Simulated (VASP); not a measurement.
The system is CuO.

```xyz
4
Lattice="3.1755 0.0000 0.0000 0.0000 3.1755 0.0000 0.0000 0.0000 4.6495" Properties=species:S:1:pos:R:3 pbc="T T T"
Cu    0.0000    0.0000    0.0000
Cu    1.5877    1.5877    0.0000
O     1.5877    0.0000    1.2414
O     0.0000    1.5877    3.4081
```

Base run:

```yaml
Program: VASP 6.6.1
Functional: PBE
Potentials_or_basis: VASP PAW PBE potentials, release 64 (Cu_sv_GW, O)
Cutoff: 820 eV
k_mesh: 8 × 8 × 6
Occupations: fermi-dirac, width 0.05 eV
Spin: no spin polarisation
Hubbard_terms: Cu d U = 1.0 eV
```

Its results: band gap on the k mesh zero (bands 25 and 26 overlap by 0.91 eV); pressure 15.8 GPa; largest force 0.902 eV/Å.

Problem. The run is repeated on the same cell with these changes: hubbard terms from Cu d U = 1.0 eV to Cu d U = 6.0 eV. What comes out?

Solution. Band gap on the k mesh zero (bands 25 and 26 overlap by 1.34 eV); pressure 13.6 GPa; largest force 0.962 eV/Å.

Caveats: U without spin polarisation on a metal has little footing; the stress differs along the axes, from -9 to 28 GPa (at least some runs); the stress differs along the axes, from -10 to 25 GPa (at least some runs).

Cost: of two timed runs behind this (PBE+U single point; inputs of 4 atoms), the shorter took 2.4 min of wall time and the longer 4.6 min, on one MPI rank of AMD EPYC 7R43 (Zen 3) or Intel Xeon 6975P-C (Granite Rapids). Launch command: `mpirun -np 1 vasp_std > vasp.out`. The hosts were shared with other jobs, which can slow a run.
